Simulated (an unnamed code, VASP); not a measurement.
One calculation of BeH2O2, two programs

```xyz
20
Lattice="4.5785 0.0000 0.0000 0.0000 4.6713 0.0000 0.0000 0.0000 7.1081" Properties=species:S:1:pos:R:3 pbc="T T T"
Be    0.1670    3.2709    4.4501
Be    2.1222    1.4004    0.8960
Be    2.4563    3.7361    2.6580
Be    4.4115    0.9352    6.2120
H     1.2485    0.4352    4.0423
H     1.0407    4.2361    0.4882
H     3.5378    1.9004    3.0658
H     3.3300    2.7709    6.6199
H     1.6169    1.9831    5.5581
H     0.6724    2.6882    2.0041
H     3.9061    0.3525    1.5500
H     2.9616    4.3188    5.1040
O     0.8353    0.5152    0.3519
O     1.4539    4.1561    3.9059
O     3.1246    1.8205    6.7562
O     3.7432    2.8508    3.2022
O     0.7129    1.9061    5.1796
O     1.5764    2.7652    1.6256
O     3.0021    0.4296    1.9285
O     3.8656    4.2417    5.4825
```

Change from the starting cell: volume scaled by 1.03.

Alike in both runs: task electric field gradients; functional r2SCAN; k mesh 5 × 5 × 3; occupations fermi-dirac, width 0.02 eV; no spin polarisation.

|  | VASP | unnamed code |
| --- | --- | --- |
| version | VASP 6.6.1 | unnamed code |
| potentials or method | VASP PAW PBE potentials, release 64 (Be, H, O) | plane-wave PAW, scalar-relativistic |
| plane-wave cutoff (eV) | 520 | 500 |
| valence electrons in the cell | 64 | 64 |

The unnamed code gave:

| Quantity | Value |
| --- | --- |
| gap on the k mesh at the Fermi level (eV) | 6.00 |
| pressure (GPa) | -4.8 |
| traceless stress, the component that is largest in VASP (GPa) | -0.60 |
| rms of the force components (eV/Å) | 0.185 |
| size of Vzz on the site where it differs most (V/Å²) | 110.8 |

Q: Which values does VASP return?

A: gap on the k mesh at the Fermi level (eV): 5.97; pressure (GPa): -4.5; traceless stress, the component that is largest in VASP (GPa): -0.44; rms of the force components (eV/Å): 0.122; size of Vzz on the site where it differs most (V/Å²): 108.4.

VASP's potentials were made for PBE, not for r2SCAN. Atom by atom the forces differ by 0.064 eV/Å (rms over components). The functional is the same, so the differences come from potentials, cutoffs and numerics.

Run times:

- unnamed code: 32 s of wall time on 1 thread of an Arm Neoverse V2, started by `dft run input.yaml --threads 1 --pin off --max-ram 3072MiB --backend cpu --events-out ev --progress --plain --runs-dir out`.

Each time is that of a single run on a host shared with other jobs, which can slow it. A run may also have computed things that aren't shown. The unnamed code was a development build. These times show the scale of the cost.
